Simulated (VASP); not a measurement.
# Ni (Pm-3m) in VASP: notebook, part 2 of 2

VASP 6.6.1.

### Step 3. Single point, r2SCAN

This run uses another cell than the first one, of 12.04 Å³/atom.

The input, POSCAR:

```
Ni
1.0
    2.2921012302      0.0000000000      0.0000000000
    0.0000000000      2.2921012302      0.0000000000
    0.0000000000      0.0000000000      2.2921012302
Ni
1
Direct
    0.0000000000      0.0000000000      0.0000000000
```

The input, INCAR.step1:

```
ALGO = Normal ; EDIFF = 1E-4
ENCUT = 520 ; GGA = PE
ISMEAR = -1 ; LASPH = T
LCHARG = F ; LREAL = F
LWAVE = T ; NBANDS = 11
NELM = 60 ; PREC = Accurate
SIGMA = 0.1
```

The input, INCAR.step2:

```
ALGO = Normal ; EDIFF = 1E-6
ENCUT = 520 ; ISIF = 2
ISMEAR = -1 ; ISTART = 1
LASPH = T ; LCHARG = T
LELF = T ; LMIXTAU = T
LREAL = F ; LVHAR = T
LWAVE = F ; METAGGA = R2SCAN
NBANDS = 11 ; NELM = 60
PREC = Accurate ; SIGMA = 0.1
```

The input, KPOINTS:

```
k-points
0
Gamma
  14 14 14
```

Potentials or basis: VASP PAW PBE potentials, release 64 (Ni).

Launch:

```
> cat potpaw_PBE.64/Ni/POTCAR > POTCAR
> cp INCAR.step1 INCAR
> mpirun -np 1 vasp_std > vasp.out
> cp INCAR.step2 INCAR
> mpirun -np 1 vasp_std > vasp.out
```

OUTCAR:

```text
EDIFF = 1E-6
   ENCUT = 520
   ISIF = 2
   ISMEAR = -1
   ISTART = 1
   LASPH = T
   LREAL = F
   METAGGA = R2SCAN
   NELM = 60
   PREC = Accurate

 ion  position               nearest neighbor table
   1  0.000  0.000  0.000-

  LATTYP: Found a simple cubic cell.
 ALAT       =     2.2921012302

  Lattice vectors:

 A1 = (   2.2921012302,   0.0000000000,   0.0000000000)
 A2 = (   0.0000000000,   2.2921012302,   0.0000000000)
 A3 = (   0.0000000000,   0.0000000000,   2.2921012302)

Analysis of symmetry for initial positions (statically):
=====================================================================
 Subroutine PRICEL returns:
 Original cell was already a primitive cell.

 Routine SETGRP: Setting up the symmetry group for a
 simple cubic supercell.

 Subroutine GETGRP returns: Found 48 space group operations
 (whereof 48 operations were pure point group operations)
 out of a pool of 48 trial point group operations.

The static configuration has the point symmetry O_h .

Analysis of symmetry for dynamics (positions and initial velocities):
=====================================================================
 Subroutine PRICEL returns:
 Original cell was already a primitive cell.

 Routine SETGRP: Setting up the symmetry group for a
 simple cubic supercell.

 Subroutine GETGRP returns: Found 48 space group operations
 (whereof 48 operations were pure point group operations)
 out of a pool of 48 trial point group operations.

The dynamic configuration has the point symmetry O_h .

 Subroutine INISYM returns: Found 48 space group operations
 (whereof 48 operations are pure point group operations),
 and found     1 'primitive' translations

----------------------------------------------------------------------------------------

                                     Primitive cell

  volume of cell :      12.0421

  direct lattice vectors                    reciprocal lattice vectors
     2.292101230  0.000000000  0.000000000     0.436280905  0.000000000  0.000000000
     0.000000000  2.292101230  0.000000000     0.000000000  0.436280905  0.000000000
     0.000000000  0.000000000  2.292101230     0.000000000  0.000000000  0.436280905

  length of vectors
     2.292101230  2.292101230  2.292101230     0.436280905  0.436280905  0.436280905

  position of ions in fractional coordinates (direct lattice)
     0.000000000  0.000000000  0.000000000

  ion indices of the primitive-cell ions
   primitive index   ion index
                 1           1

----------------------------------------------------------------------------------------

 KPOINTS: k-points

Automatic generation of k-mesh.
 Grid dimensions read from file:
 generate k-points for:   14   14   14

 Generating k-lattice:

  Cartesian coordinates                     Fractional coordinates (reciprocal lattice)
     0.031162922  0.000000000  0.000000000     0.071428571  0.000000000  0.000000000
     0.000000000  0.031162922  0.000000000     0.000000000  0.071428571  0.000000000
     0.000000000  0.000000000  0.031162922     0.000000000  0.000000000  0.071428571

  Length of vectors
     0.031162922  0.031162922  0.031162922

  Shift w.r.t. Gamma in fractional coordinates (k-lattice)
     0.000000000  0.000000000  0.000000000

 Subroutine IBZKPT returns following result:
 ===========================================

 Found    120 irreducible k-points:

 Following reciprocal coordinates:
            Coordinates               Weight
  0.000000  0.000000  0.000000      1.000000
  0.071429  0.000000  0.000000      6.000000
  0.142857  0.000000  0.000000      6.000000
  0.214286  0.000000  0.000000      6.000000
  0.285714  0.000000  0.000000      6.000000
  0.357143  0.000000  0.000000      6.000000
[... 16 lines left out ...]
  0.285714  0.214286  0.000000     24.000000
  0.357143  0.214286  0.000000     24.000000
 [... further k-points ...]
   k-points           NKPTS =    120   k-points in BZ     NKDIM =    120   number of bands    NBANDS=     11
   number of dos      NEDOS =    301   number of ions     NIONS =      1
   total plane-waves  NPLWV =   5832
   dimension x,y,z NGX =    18 NGY =   18 NGZ =   18
   dimension x,y,z NGXF=    36 NGYF=   36 NGZF=   36
   ions per type =               1
   NGX,Y,Z   is equivalent  to a cutoff of  13.06, 13.06, 13.06 a.u.
   NGXF,Y,Z  is equivalent  to a cutoff of  26.11, 26.11, 26.11 a.u.
 SYSTEM =  unknown system
   PREC   = accura    normal or accurate (medium, high low for compatibility)
   ISTART =      1    job   : 0-new  1-cont  2-samecut
   ICHARG =      0    charge: 1-file 2-atom 10-const
   ISPIN  =      1    spin polarized calculation?
   LNONCOLLINEAR =      F non collinear calculations
   LSORBIT =      F    spin-orbit coupling
   LASPH  =      T    aspherical Exc in radial PAW
   ENCUT  =  520.0 eV  38.22 Ry    6.18 a.u.   4.26  4.26  4.26*2*pi/ulx,y,z
   NELM   =     60;   NELMIN=  2; NELMDL=  0     # of ELM steps
   EDIFF  = 0.1E-05   stopping-criterion for ELM
   LREAL  =      F    real-space projection
   EDIFFG = 0.1E-04   stopping-criterion for IOM
   NSW    =      0    number of steps for IOM
   IBRION =     -1    ionic relax: 0-MD 1-quasi-New 2-CG
   NFREE  =      0    steps in history (QN), initial steepest desc. (CG)
   ISIF   =      2    stress and relaxation
   ISYM   =      2    0-nonsym 1-usesym 2-fastsym
   POTIM  = 0.5000    time-step for ionic-motion
   TEBEG  =    0.0;   TEEND  =   0.0 temperature during run
   PSTRESS=    0.0 pullay stress
   NELECT =      10.0000    total number of electrons
   NUPDOWN=      -1.0000    fix difference up-down
   EMIN   =  10.00;   EMAX   =-10.00  energy-range for DOS
   EFERMI =   0.00;   METHOD = LEGACY
   ISMEAR =    -1;   SIGMA  =   0.10  broadening in eV -4-tet -1-fermi 0-gaus
   EFERMI_NEDOS =   21; number of points for ismear=-14 and -15
   IALGO  =     38    algorithm
   IMIX   =      4    mixing-type and parameters
     AMIX     =   0.40;   BMIX     =  1.00
     AMIX_MAG =   1.60;   BMIX_MAG =  1.00
  volume/ion in A,a.u.               =      12.04        81.26
  Fermi-wavevector in a.u.,A,eV,Ry     =   1.538772  2.907858 32.216151  2.367820
  Thomas-Fermi vector in A             =   2.645094
   LORBIT       =      0    0 simple, 1 ext, 2 COOP (PROOUT), +10 PAW based schemes
   METAGGA = R2SCAN    functional components
   LHFCALC =     F    Hartree Fock is set to
   AEXX    =    0.0000 exact exchange contribution
   IVDW    =     0    specifies the selected vdW correction
   LEPSILON=     F    determine dielectric tensor
   LRPA    =     F    only Hartree local field effects (RPA)
 non-spin polarized calculation
  energy-cutoff  :      520.00
  volume of cell :       12.04
 maximum number of plane-waves:       341
 NGX is ok and might be reduce to    18
   NGX =  9   NGY =  9   NGZ =  9

 number of electron      10.0000004 magnetization

 Free energy of the ion-electron system (eV)
  ---------------------------------------------------
  ext. energy  EPLUGINS =         0.00000000
  ---------------------------------------------------
  free energy    TOTEN  =       -11.16478341 eV

  energy without entropy =      -11.09544174  energy(sigma->0) =      -11.13011257

 E-fermi :   7.7937     XC(G=0): -13.4611

 val. band max:        7.7905980094   @ k =   0.2143   0.0714   0.0000
 cond. band min:       7.7963281281   @ k =   0.4286   0.0714   0.0714
 fundamental gap:      0.0057301186
 Fermi energy:         7.7937219591

 k-point     1 :       0.0000    0.0000    0.0000
  band No.  band energies     occupation
      1      -0.6104      2.00000
      2       4.2616      2.00000
      3       4.2616      2.00000
      4       7.8091      0.92316
      5       7.8091      0.92315
      6       7.8091      0.92315
      7      28.8411      0.00000
      8      28.8411      0.00000
      9      28.8411      0.00000
     10      32.5702      0.00000
     11      32.5702      0.00000

 k-point     2 :       0.0714    0.0000    0.0000
  band No.  band energies     occupation
      1      -0.4486      2.00000
      2       4.2849      2.00000
      3       4.3355      2.00000
      4       7.7475      1.22716
      5       7.7475      1.22714
      6       7.8140      0.89875
      7      26.7356      0.00000
      8      29.0595      0.00000
      9      29.0595      0.00000
     10      32.6065      0.00000
     11      34.0644      0.00000
[... 295 lines left out ...]
 k-point    24 :       0.3571    0.2143    0.0000
  band No.  band energies     occupation
      1       3.6189      2.00000
      2       4.9210      2.00000
      3       5.8212      2.00000
      4       6.9468      1.99958
      5       7.4729      1.92230
      6       7.6178      1.70615
      7      15.8299      0.00000
      8      24.4204      0.00000
      9      32.2688      0.00000
     10      35.4526      0.00000
     11      35.8259      0.00000

 [... further k-points ...]
[... 5 lines left out ...]
  --------------------------------------------------------------------------------------
  -------------------------------------------------------------------------------------
  Total        0.0288376      0.0288376      0.0288376     -0.0000000     -0.0000000      0.0000000
  in kB        3.8367923      3.8367923      3.8367923     -0.0000000     -0.0000000      0.0000000
  external PRESSURE =       3.8367923 kB  Pullay stress =       0.0000000 kB

 VOLUME and BASIS-vectors are now :
 -----------------------------------------------------------------------------
  energy-cutoff  :      520.00
  volume of cell :       12.04
      direct lattice vectors                 reciprocal lattice vectors
     2.292101230  0.000000000  0.000000000     0.436280905  0.000000000  0.000000000
     0.000000000  2.292101230  0.000000000     0.000000000  0.436280905  0.000000000
     0.000000000  0.000000000  2.292101230     0.000000000  0.000000000  0.436280905

 POSITION                                       TOTAL-FORCE (eV/Angst)
 -----------------------------------------------------------------------------------
      0.00000      0.00000      0.00000         0.000000      0.000000      0.000000
 -----------------------------------------------------------------------------------
    total drift:                                0.000000      0.000000      0.000000

  FREE ENERGIE OF THE ION-ELECTRON SYSTEM (eV)
  ---------------------------------------------------
  free  energy   TOTEN  =       -11.1647834058 eV

  energy  without entropy=      -11.0954417414  energy(sigma->0) =      -11.13011257
```

OSZICAR.step1:

```text
N       E                     dE             d eps       ncg     rms          rms(c)
DAV:   1     0.311048941907E+02    0.31105E+02   -0.49634E+03  2707   0.120E+03
DAV:   2    -0.450782202127E+01   -0.35613E+02   -0.33892E+02  2733   0.172E+02
DAV:   3    -0.556594848074E+01   -0.10581E+01   -0.10351E+01  3045   0.338E+01
DAV:   4    -0.557538734690E+01   -0.94389E-02   -0.94360E-02  2928   0.295E+00
DAV:   5    -0.557559091872E+01   -0.20357E-03   -0.20357E-03  3034   0.413E-01    0.840E+00
DAV:   6    -0.513505027098E+01    0.44054E+00   -0.11876E+01  3060   0.487E+01    0.581E+00
DAV:   7    -0.479860320475E+01    0.33645E+00   -0.24320E+00  3033   0.207E+01    0.158E+00
DAV:   8    -0.478637420604E+01    0.12229E-01   -0.13429E-02  3615   0.972E-01    0.445E-01
DAV:   9    -0.478507928451E+01    0.12949E-02   -0.25410E-03  3838   0.391E-01    0.568E-02
DAV:  10    -0.478509519023E+01   -0.15906E-04   -0.25982E-05  1647   0.633E-02
   1 F= -.47850952E+01 E0= -.47473134E+01  d E =-.755636E-01
```

Run time: 98 s. Hardware: 1 thread of Intel Xeon 8259CL, shared host; peak memory 0.13 GiB.

What came out:

| Property | Result |
| --- | --- |
| Free energy | -11.1648 eV |
| Pressure | 0.4 GPa |
| Band gap on the k mesh | zero (bands 5 and 6 overlap by 1.52 eV) |

Caveat: the PAW data sets were made with another functional, which shifts forces and pressure a little; the run has no spin polarisation.

### Step 4. Single point, r2SCAN (12.04 Å³/atom)

This run uses another cell than the first one, of 12.04 Å³/atom.

POSCAR is that of step 3.

The input, INCAR.step1:

```
  ALGO = Normal
  EDIFF = 1E-4
  ENCUT = 520
  GGA = PE
  ISMEAR = -1
  LASPH = T
  LCHARG = F
  LREAL = F
  LWAVE = T
  NBANDS = 11
  NELM = 60
  PREC = Accurate
  SIGMA = 0.1
```

The input, INCAR.step2:

```
  ALGO = Normal
  EDIFF = 1E-6
  ENCUT = 520
  ISIF = 2
  ISMEAR = -1
  ISTART = 1
  LASPH = T
  LCHARG = F
  LMIXTAU = T
  LREAL = F
  LWAVE = F
  METAGGA = R2SCAN
  NBANDS = 11
  NELM = 60
  PREC = Accurate
  SIGMA = 0.1
```

The input, KPOINTS:

```
k-points
0
Gamma
  15 15 15
```

Launch:

```
> cat potpaw_PBE.64/Ni/POTCAR > POTCAR
> cp INCAR.step1 INCAR
> mpirun -np 1 vasp_std > vasp.out
> cp INCAR.step2 INCAR
> mpirun -np 1 vasp_std > vasp.out
```

Run time: 96 s. Hardware: 1 thread of Intel Xeon 8259CL, shared host; peak memory 0.13 GiB.

Results (log left out):

* Free energy: -11.1666 eV
* Pressure: 0.3 GPa
* Band gap on the k mesh: zero (bands 5 and 6 overlap by 1.39 eV)

Levels at points of the mesh, in eV from the Fermi level:
```
           k point  band 3  band 4  band 5  band 6  band 7  band 8
(0.00, 0.00, 0.00)   -3.53    0.02    0.02    0.02   21.06   21.06
```

Caveat: the PAW data sets were made with another functional, which shifts forces and pressure a little; the run has no spin polarisation. Spin polarisation is off, so any magnetic state and its effect on volume and gap are missing.

### Step 5. Single point, r2SCAN (12.52 Å³/atom)

This run uses another cell than the first one, of 12.52 Å³/atom.

The input, POSCAR:

```
Ni
1.0
    2.3222639159      0.0000000000      0.0000000000
    0.0000000000      2.3222639159      0.0000000000
    0.0000000000      0.0000000000      2.3222639159
Ni
1
Direct
    0.0000000000      0.0000000000      0.0000000000
```

The input, INCAR.step1:

```
SYSTEM = Ni
PREC = Accurate ; ENCUT = 520
ISMEAR = -1 ; SIGMA = 0.1
LREAL = .FALSE. ; LASPH = .TRUE.
NELM = 80 ; NBANDS = 11
GGA = PE ; ALGO = Normal
EDIFF = 1E-4 ; LWAVE = .TRUE.
LCHARG = .FALSE.
```

The input, INCAR.step2:

```
SYSTEM = Ni
PREC = Accurate ; ENCUT = 520
EDIFF = 1E-6 ; ISMEAR = -1
SIGMA = 0.1 ; LREAL = .FALSE.
LASPH = .TRUE. ; NELM = 80
ALGO = Normal ; ISIF = 2
LWAVE = .FALSE. ; LCHARG = .FALSE.
METAGGA = R2SCAN ; LMIXTAU = .TRUE.
NBANDS = 11 ; ISTART = 1
```

The input, KPOINTS:

```
regular mesh
0
G
  15 15 15
  0 0 0
```

Launch:

```
> cat potpaw_PBE.64/Ni/POTCAR > POTCAR
> cp INCAR.step1 INCAR
> mpirun -np 1 vasp_std > vasp.out
> cp INCAR.step2 INCAR
> mpirun -np 1 vasp_std > vasp.out
```

Run time: 76 s. Hardware: 1 thread of Intel Xeon 8259CL, shared host; peak memory 0.13 GiB.

The run converged. Its results:

```
Free energy            : -11.1582 eV
Pressure               : -5.5 GPa
Band gap on the k mesh : zero (bands 5 and 6 overlap by 1.32 eV)
```

Levels at points of the mesh, in eV from the Fermi level:
```csv
k point,band 2,band 3,band 4,band 5,band 6,band 7,band 8,band 9
"(0.00, 0.00, 0.00)",-3.34,-3.34,0.01,0.01,0.01,20.56,20.56,20.56
```

Caveat: the cell stands under tension; the PAW data sets were made with another functional, which shifts forces and pressure a little; the run has no spin polarisation.

### Step 6. Summary

| cell | k mesh | gap on the mesh (eV) | pressure (GPa) |
| --- | --- | --- | --- |
| a = 2.261 Å, 1 atom | 15 × 15 × 15 | none | 7.7 |
| a = 2.292 Å, 1 atom | 14 × 14 × 14 | none | 0.4 |
| a = 2.292 Å, 1 atom | 15 × 15 × 15 | none | 0.3 |
| a = 2.322 Å, 1 atom | 15 × 15 × 15 | none | -5.5 |

Alike in all rows: task single point; level r2SCAN; potentials or basis VASP PAW PBE potentials, release 64 (Ni); no spin polarisation; cutoff (eV) 520; smearing fermi-dirac 0.1 eV.

Caveats: the PAW data sets were made with another functional, which shifts forces and pressure a little; the run has no spin polarisation; the cell stands under pressure (at least some runs); the cell stands under tension (at least some runs).

Total energies depend on the potentials used, so only differences within one code and one set of settings carry meaning.
